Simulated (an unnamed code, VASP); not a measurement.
# MgSe: VASP beside the unnamed code

```
Se Mg
1.0
     0.00000    2.96893    2.96893
     2.96893    0.00000    2.96893
     2.96893    2.96893    0.00000
Se Mg
1 1
Cartesian
  4.4534 4.4534 4.4534
  0.0000 0.0000 0.0000
```

Alike in both runs: task single point; functional PBE; k mesh 8 × 8 × 8; occupations gaussian, width 0.02 eV; no spin polarisation.

|  | VASP | unnamed code |
| --- | --- | --- |
| version | VASP 6.6.1 | unnamed code |
| potentials or method | VASP PAW PBE potentials, release 64 (Se, Mg) | unnamed-code PAW |
| plane-wave cutoff (eV) | 600 | 420 |
| valence electrons in the cell | 8 | 26 |

|  | VASP | unnamed code | unnamed code less VASP |
| --- | --- | --- | --- |
| gap on the k mesh at the Fermi level (eV) | 2.66 | 2.67 | +0.007 |
| least direct gap on the mesh (eV) | 2.66 | 2.67 | +0.007 |
| pressure (GPa) | 1.3 | 1.4 | +0.04 |

VASP's potentials hold 8 valence electrons a cell and the unnamed code's 26, so a difference there can come from the potentials and not from the codes.

Cost of the runs:

- unnamed code: 1.6 s of wall time on 1 thread of an Intel Xeon at 2.3 GHz, started by `dft run input.yaml --threads 1 --pin off --max-ram 3584MiB --backend cpu --events-out ev --progress --plain --runs-dir out`.

Each time is that of a single run on a host shared with other jobs, which can slow it. A time includes anything else that the run computed. The unnamed code was a development build.
